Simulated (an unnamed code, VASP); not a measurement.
**Two plane-wave programs on NaH**

```
Na H
1.0
     2.95709    0.07681    0.07681
     0.07681    2.95709    0.07681
     0.07681    0.07681    2.95709
Na H
1 1
Direct
  0.00000 0.00000 0.00000
  0.50000 0.50000 0.50000
```

Alike in both runs: task single point; functional LDA; k mesh 12 × 12 × 12; occupations gaussian, width 0.05 eV; no spin polarisation.

```csv
,VASP,unnamed code
version,VASP 6.6.1,unnamed code
potentials or method,"VASP PAW LDA potentials, release 64 (Na_pv, H)","scalar-relativistic, plane waves, PAW"
plane-wave cutoff (eV),520,420
valence electrons in the cell,8,10
```

|  | VASP | unnamed code | unnamed code less VASP |
| --- | --- | --- | --- |
| gap on the k mesh at the Fermi level (eV) | 0.65 | 0.65 | +0.002 |
| least direct gap on the mesh (eV) | 4.16 | 4.16 | +0.003 |
| pressure (GPa) | -2.0 | -1.9 | +0.06 |
| traceless stress, the component that is largest in VASP (GPa) | 0.45 | 0.46 | +0.005 |

LDA's correlation is that of Perdew and Zunger in VASP and of Perdew and Wang (1992) in the unnamed code. VASP's potentials hold 8 valence electrons a cell and the unnamed code's 10, so a difference there can come from the potentials and not from the codes.

Cost of the runs:

- unnamed code: 2.6 s of wall time on 1 thread (processor not recorded), started by `dft run input.yaml --threads 1 --pin off --max-ram 1228MiB --backend cpu --events-out ev --progress --plain --runs-dir out`.

Each run was timed once on a shared host, so it is rough. A time includes anything else that the run computed. The unnamed code was a development build. These times show the scale of the cost.
